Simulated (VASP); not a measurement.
## Ge: single point with LDA

The system is Ge.

```
Ge
1.0
    -2.54992    2.54992    1.37984
     2.54992   -2.54992    1.37984
     2.54992    2.54992   -1.37984
Ge
2
Direct
  0.50000 0.50000 0.00000
  0.25000 0.75000 0.50000
```

```yaml
Program: VASP 6.6.1
Task: single point
Functional: LDA
Potentials_or_basis: VASP PAW LDA potentials, release 64 (Ge_d)
Cutoff: 520 eV
k_mesh: 11 × 11 × 11
Occupations: fermi-dirac, width 0.05 eV
Spin: no spin polarisation
```

```yaml
Pressure: 0.1 GPa
Band_gap_on_the_k_mesh: zero (bands 14 and 15 overlap by 4.82 eV)
```

Stress tensor (GPa, compression positive):
```
0.02 0.00 0.00
0.00 0.02 0.00
0.00 0.00 0.11
```

Levels at points of the mesh, in eV from the Fermi level:
```csv
k point,band 10,band 11,band 12,band 13,band 14,band 15,band 16,band 17,band 18,band 19
"(0.00, 0.00, 0.00)",-24.55,-13.61,-4.11,-2.46,-2.46,3.26,7.68,7.68,8.35,8.55
```

Run time: 35 s on 1 thread of Intel(R) Xeon(R) 6975P-C (Granite Rapids), with other jobs on the host, peak memory 0.19 GiB.
